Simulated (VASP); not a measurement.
# SnHSeS in VASP: a series of runs

Runs on SnHSeS. Level: PBE+D3(BJ). Tasks: single point.

All numbers are computed with VASP 6.6.1; they aren't measurements. Logs are shortened: lines on timing, memory, paths and dates and some standing lists are left out, and cuts for length are marked.

### 1 The cell of the first run

The cell holds a slab with vacuum, 4 atoms: a = 3.670 Å, b = 3.670 Å, c = 20.333 Å, α = 90.00°, β = 90.00°, γ = 120.00°.

### 2 Single point, PBE+D3(BJ), collinear spin

INCAR

```
PREC = Accurate
ENCUT = 400
EDIFF = 1E-6
ISMEAR = 0
SIGMA = 0.05
LREAL = F
LASPH = T
NELM = 200
ALGO = Normal
ISIF = 2
LWAVE = F
LCHARG = T
ISPIN = 2
MAGMOM = 0 0 0 1
LORBIT = 11
LDIPOL = T
IDIPOL = 3
DIPOL = 0.5 0.5 0.324
GGA = PE
IVDW = 12
LELF = T
LVHAR = T
LVACPOTAV = T
NBANDS = 26
GGA_COMPAT = F
NELMDL = -8
```

KPOINTS

```
Automatic mesh
0
Gamma
  9 9 1
```

POSCAR

```
SnHSeS
1.0
    3.6702597540      0.0000000000      0.0000000000
   -1.8351298770      3.1785381854      0.0000000000
    0.0000000000      0.0000000000     20.3330043968
Sn S Se H
1 1 1 1
Direct
    0.0000000000      0.0000000000      0.2826327887
    0.3333333333      0.6666666667      0.3606453947
    0.3333333333      0.6666666667      0.1967244939
    1.2222222222     -0.2222222222      0.4545813406
```

Potentials or basis: VASP PAW PBE potentials, release 64 (Sn_d, S, Se, H).

Command:

```
> cat potpaw_PBE.64/Sn_d/POTCAR potpaw_PBE.64/S/POTCAR potpaw_PBE.64/Se/POTCAR potpaw_PBE.64/H/POTCAR > POTCAR
> mpirun -np 1 vasp_std > vasp.out
```

OUTCAR:

```text
PREC = Accurate
   ENCUT = 400
   EDIFF = 1E-6
   ISMEAR = 0
   LREAL = F
   LASPH = T
   NELM = 200
   ISIF = 2
   ISPIN = 2
   LORBIT = 11
   GGA = PE
   IVDW = 12
   NELMDL = -8
 IVDW          = 12

 ion  position               nearest neighbor table
   1  0.000  0.000  0.283-   2 2.65   2 2.65   2 2.65   3 2.75   3 2.75   3 2.75
   2  0.333  0.667  0.361-   1 2.65   1 2.65   1 2.65
   3  0.333  0.667  0.197-   1 2.75   1 2.75   1 2.75
   4  0.222  0.778  0.455-

  LATTYP: Found a hexagonal cell.
 ALAT       =     3.6702597540
 C/A-ratio  =     5.5399360698

  Lattice vectors:

 A1 = (   3.6702597540,   0.0000000000,   0.0000000000)
 A2 = (  -1.8351298770,   3.1785381854,   0.0000000000)
 A3 = (   0.0000000000,   0.0000000000,  20.3330043968)

Analysis of symmetry for initial positions (statically):
=====================================================================
 Subroutine PRICEL returns:
 Original cell was already a primitive cell.

 Routine SETGRP: Setting up the symmetry group for a
 hexagonal supercell.

 Subroutine GETGRP returns: Found  2 space group operations
 (whereof  2 operations were pure point group operations)
 out of a pool of 24 trial point group operations.

The static configuration has the point symmetry C_1h.

Analysis of symmetry for dynamics (positions and initial velocities):
=====================================================================
 Subroutine PRICEL returns:
 Original cell was already a primitive cell.

 Routine SETGRP: Setting up the symmetry group for a
 hexagonal supercell.

 Subroutine GETGRP returns: Found  2 space group operations
 (whereof  2 operations were pure point group operations)
 out of a pool of 24 trial point group operations.

The dynamic configuration has the point symmetry C_1h.

Analysis of structural, dynamic, and magnetic symmetry:
=====================================================================
 Subroutine PRICEL returns:
 Original cell was already a primitive cell.

 Routine SETGRP: Setting up the symmetry group for a
 hexagonal supercell.

 Subroutine GETGRP returns: Found  2 space group operations
 (whereof  2 operations were pure point group operations)
 out of a pool of 24 trial point group operations.

The overall configuration has the point symmetry C_1h.

 Subroutine INISYM returns: Found  2 space group operations
 (whereof  2 operations are pure point group operations),
 and found     1 'primitive' translations

----------------------------------------------------------------------------------------

                                     Primitive cell

  volume of cell :     237.2061

  direct lattice vectors                    reciprocal lattice vectors
     3.670259754  0.000000000  0.000000000     0.272460280  0.157305016  0.000000000
    -1.835129877  3.178538185  0.000000000     0.000000000  0.314610032  0.000000000
     0.000000000  0.000000000 20.333004397     0.000000000  0.000000000  0.049181123

  length of vectors
     3.670259754  3.670259754 20.333004397     0.314610032  0.314610032  0.049181123

  position of ions in fractional coordinates (direct lattice)
     0.000000000  0.000000000  0.282632789
     0.333333333  0.666666667  0.360645395
     0.333333333  0.666666667  0.196724494
     0.222222222  0.777777778  0.454581341

  ion indices of the primitive-cell ions
   primitive index   ion index
                 1           1
                 2           2
                 3           3
                 4           4

----------------------------------------------------------------------------------------

 KPOINTS: Automatic mesh

Automatic generation of k-mesh.
 Grid dimensions read from file:
 generate k-points for:    9    9    1

 Generating k-lattice:

  Cartesian coordinates                     Fractional coordinates (reciprocal lattice)
     0.030273364  0.017478335  0.000000000     0.111111111 -0.000000000  0.000000000
     0.000000000  0.034956670  0.000000000     0.000000000  0.111111111  0.000000000
     0.000000000  0.000000000  0.049181123     0.000000000  0.000000000  1.000000000

  Length of vectors
     0.034956670  0.034956670  0.049181123

  Shift w.r.t. Gamma in fractional coordinates (k-lattice)
     0.000000000  0.000000000  0.000000000

 Subroutine IBZKPT returns following result:
 ===========================================

 Found     25 irreducible k-points:

 Following reciprocal coordinates:
            Coordinates               Weight
  0.000000  0.000000  0.000000      1.000000
  0.111111  0.000000  0.000000      4.000000
 -0.111111  0.111111  0.000000      2.000000
  0.222222  0.000000  0.000000      4.000000
 -0.222222  0.222222  0.000000      2.000000
  0.333333  0.000000  0.000000      4.000000
[... 16 lines left out ...]
 -0.222222 -0.444444  0.000000      4.000000
  0.444444  0.333333  0.000000      4.000000
   k-points           NKPTS =     25   k-points in BZ     NKDIM =     25   number of bands    NBANDS=     26
   number of dos      NEDOS =    301   number of ions     NIONS =      4
   total plane-waves  NPLWV =  80640
   dimension x,y,z NGX =    24 NGY =   24 NGZ =  140
   dimension x,y,z NGXF=    48 NGYF=   48 NGZF=  280
   ions per type =               1   1   1   1
   NGX,Y,Z   is equivalent  to a cutoff of  10.87, 10.87, 11.45 a.u.
   NGXF,Y,Z  is equivalent  to a cutoff of  21.74, 21.74, 22.89 a.u.
 SYSTEM =  unknown system
   PREC   = accura    normal or accurate (medium, high low for compatibility)
   ISTART =      0    job   : 0-new  1-cont  2-samecut
   ICHARG =      2    charge: 1-file 2-atom 10-const
   ISPIN  =      2    spin polarized calculation?
   LNONCOLLINEAR =      F non collinear calculations
   LSORBIT =      F    spin-orbit coupling
   LASPH  =      T    aspherical Exc in radial PAW
   ENCUT  =  400.0 eV  29.40 Ry    5.42 a.u.   5.99  5.99 33.16*2*pi/ulx,y,z
   NELM   =    200;   NELMIN=  2; NELMDL= -8     # of ELM steps
   EDIFF  = 0.1E-05   stopping-criterion for ELM
   LREAL  =      F    real-space projection
   EDIFFG = 0.1E-04   stopping-criterion for IOM
   NSW    =      0    number of steps for IOM
   IBRION =     -1    ionic relax: 0-MD 1-quasi-New 2-CG
   NFREE  =      0    steps in history (QN), initial steepest desc. (CG)
   ISIF   =      2    stress and relaxation
   ISYM   =      2    0-nonsym 1-usesym 2-fastsym
   POTIM  = 0.5000    time-step for ionic-motion
   TEBEG  =    0.0;   TEEND  =   0.0 temperature during run
   PSTRESS=    0.0 pullay stress
   NELECT =      27.0000    total number of electrons
   NUPDOWN=      -1.0000    fix difference up-down
   EMIN   =  10.00;   EMAX   =-10.00  energy-range for DOS
   EFERMI =   0.00;   METHOD = LEGACY
   ISMEAR =     0;   SIGMA  =   0.05  broadening in eV -4-tet -1-fermi 0-gaus
   EFERMI_NEDOS =   21; number of points for ismear=-14 and -15
   IALGO  =     38    algorithm
   IMIX   =      4    mixing-type and parameters
     AMIX     =   0.40;   BMIX     =  1.00
     AMIX_MAG =   1.60;   BMIX_MAG =  1.00
  volume/ion in A,a.u.               =      59.30       400.19
  Fermi-wavevector in a.u.,A,eV,Ry     =   0.793391  1.499292  8.564458  0.629470
  Thomas-Fermi vector in A             =   1.899318
   LORBIT       =     11    0 simple, 1 ext, 2 COOP (PROOUT), +10 PAW based schemes
   GGA     = PE    functional components
   LHFCALC =     F    Hartree Fock is set to
   AEXX    =    0.0000 exact exchange contribution
   IVDW    =    12    specifies the selected vdW correction
   LEPSILON=     F    determine dielectric tensor
   LRPA    =     F    only Hartree local field effects (RPA)
 spin polarized calculation
 Gauss-broadening in eV      SIGMA  =   0.05
  energy-cutoff  :      400.00
  volume of cell :      237.21
 maximum number of plane-waves:      4344
   NGX = 11   NGY = 11   NGZ = 67

 dipolmoment           0.000000      0.000000      0.000017 electrons x Angstroem

 number of electron      27.0000011 magnetization       0.6906862

 dipolmoment           0.000000      0.000000     -0.004196 electrons x Angstroem

 Free energy of the ion-electron system (eV)
  ---------------------------------------------------
  ext. energy  EPLUGINS =         0.00000000
  ---------------------------------------------------
  free energy    TOTEN  =       -13.05130624 eV

  energy without entropy =      -13.04869652  energy(sigma->0) =      -13.05000138

 E-fermi :  -1.7317     XC(G=0):  -3.7536

 val. band max:       -1.7473388185   @ k =   0.2222   0.1111   0.0000
 cond. band min:      -1.7137926286   @ k =  -0.3333   0.3333   0.0000
 fundamental gap:      0.0335461899
 Fermi energy:        -1.7316762767

 spin component 1

 k-point     1 :       0.0000    0.0000    0.0000
  band No.  band energies     occupation
      1     -23.8045      1.00000
      2     -23.8038      1.00000
      3     -23.7259      1.00000
      4     -23.7154      1.00000
      5     -23.7090      1.00000
      6     -16.4450      1.00000
[... 661 lines left out ...]
     24       6.8088      0.00000
     25       7.3054      0.00000

 [... further k-points ...]

 spin component 2

 k-point     1 :       0.0000    0.0000    0.0000
  band No.  band energies     occupation
      1     -23.7873      1.00000
      2     -23.7869      1.00000
      3     -23.7107      1.00000
      4     -23.6998      1.00000
      5     -23.6965      1.00000
      6     -16.3815      1.00000
[... 661 lines left out ...]
     24       7.0471      0.00000
     25       7.4705      0.00000

 [... further k-points ...]

 [bands above 25 left out]

------------------------ aborting loop because EDIFF is reached ----------------------------------------

 Edisp (eV)   -0.80910

 E8    (eV) :    -0.3513

  FORCE on cell =-STRESS in cart. coord.  units (eV):
  Direction    XX          YY          ZZ          XY          YZ          ZX
  --------------------------------------------------------------------------------------
  -------------------------------------------------------------------------------------
  Total       1.43659     1.71981    -2.07810     0.24527    -0.56772     0.98332
  in kB       9.70329    11.61624   -14.03628     1.65666    -3.83460     6.64173
  external pressure =        2.43 kB  Pullay stress =        0.00 kB

 VOLUME and BASIS-vectors are now :
 -----------------------------------------------------------------------------
  energy-cutoff  :      400.00
  volume of cell :      237.21
      direct lattice vectors                 reciprocal lattice vectors
     3.670259754  0.000000000  0.000000000     0.272460280  0.157305016  0.000000000
    -1.835129877  3.178538185  0.000000000     0.000000000  0.314610032  0.000000000
     0.000000000  0.000000000 20.333004397     0.000000000  0.000000000  0.049181123

 POSITION                                       TOTAL-FORCE (eV/Angst)
 -----------------------------------------------------------------------------------
      0.00000      0.00000      5.74677         0.079659     -0.045991     -0.831683
     -0.00000      2.11903      7.33300        -0.316445      0.182700      2.170198
     -0.00000      2.11903      4.00000        -0.125458      0.072433      0.146430
     -0.61171      2.47220      9.24300         0.362244     -0.209142     -1.484945
 -----------------------------------------------------------------------------------
    total drift:                               -0.000039      0.000023     -0.001097

  FREE ENERGIE OF THE ION-ELECTRON SYSTEM (eV)
  ---------------------------------------------------
  free  energy   TOTEN  =       -13.8604024243 eV

  energy  without entropy=      -13.8577926966  energy(sigma->0) =      -13.85909756

 vacuum level on the upper side and lower side of the slab         3.309         3.373

 total charge

# of ion       s       p       d       tot
------------------------------------------
    1        1.147   0.949  10.080  12.176
    2        1.379   2.259   0.000   3.638
    3        1.492   2.280   0.028   3.800
    4        0.377   0.003   0.000   0.381
--------------------------------------------------
tot          4.396   5.492  10.108  19.996

 magnetization (x)

# of ion       s       p       d       tot
------------------------------------------
    1        0.033   0.015   0.002   0.050
    2        0.019   0.024   0.000   0.043
    3        0.002   0.068   0.001   0.070
    4        0.182  -0.000   0.000   0.182
--------------------------------------------------
tot          0.236   0.107   0.002   0.345
```

Run time: 10 min. Hardware: 1 thread of Oxide Virtual Turin-like, shared host; peak memory 0.41 GiB.

Results:

```yaml
Free_energy: -13.8604 eV
Largest_force: 2.201 eV/Å
Net_moment: 0.69 μB per cell
Site_moments: Sn +0.05; S +0.04; Se +0.07; H +0.18 μB
Valence_electrons_inside_the_program's_atomic_spheres: Sn 12.18; S 3.64; Se 3.80; H 0.38
Dispersion_energy_per_atom: -0.202 eV
```

Forces on the atoms (eV/Å):
```
Sn   0.080 -0.046 -0.832
S   -0.316  0.183  2.170
Se  -0.125  0.072  0.146
H    0.362 -0.209 -1.485
```

Caveat: a moment this small can come from the mesh or the smearing; spin-orbit coupling is left out, which moves the levels of the heavy elements.

(Continued in part 2 of 2.)
